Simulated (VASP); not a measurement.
Wanted: the native input for a VASP 6.6.1 run.

```
Task                   : single point
Functional             : PBEsol
Potentials or basis    : VASP PAW PBE potentials, release 64 (Si, Mg)
Cutoff                 : 600 eV
k mesh                 : 9 × 6 × 5
Occupations            : fermi-dirac, width 0.05 eV
Spin                   : no spin polarisation
Dipole correction      : no
Further INCAR settings : ALGO = Normal; EDIFF = 1e-06; NBANDS = 13
```

The structure of Mg3Si lies in POSCAR:

```
Mg3Si
1.0
    3.0849856703      0.0000000000      0.0000000000
    0.0000000000      4.8684920398      0.0000000000
    0.0000000000      0.0000000000      5.1261076207
Si Mg
1 3
Direct
    0.5000000000      0.0000000000      0.1643670000
    0.5000000000      0.5000000000      0.8413820000
    0.0000000000      0.5000000000      0.3264760000
    0.0000000000      0.0000000000      0.6677750000
```

One way to write it, as run:

INCAR

```
SYSTEM = Mg3Si
  PREC = Accurate
  ENCUT = 600
  EDIFF = 1E-6
  ISMEAR = -1
  SIGMA = 0.05
  LREAL = .False.
  LASPH = .True.
  NELM = 120
  ALGO = Normal
  ISIF = 2
  LWAVE = .False.
  LCHARG = .False.
  GGA = PS
  NBANDS = 13
  GGA_COMPAT = .False.
```

KPOINTS

```
regular mesh
0
Gamma
  9 6 5
  0 0 0
```

Potentials or basis: VASP PAW PBE potentials, release 64 (Si, Mg).

The run is started by

```bash
$ cat potpaw_PBE.64/Si/POTCAR potpaw_PBE.64/Mg/POTCAR > POTCAR
$ mpirun -np 1 vasp_std > vasp.out
```

Results of the run:

| Quantity | Value |
| --- | --- |
| Pressure | 0.7 GPa |
| Largest force | 0.032 eV/Å |
| Band gap on the k mesh | zero (bands 5 and 6 overlap by 2.97 eV) |

Caveat: the PAW data sets were made with another functional, which shifts forces and pressure a little.

Wall time 46 s on 1 thread of Intel Xeon 8481C, with other jobs on the host, peak memory 0.24 GiB.
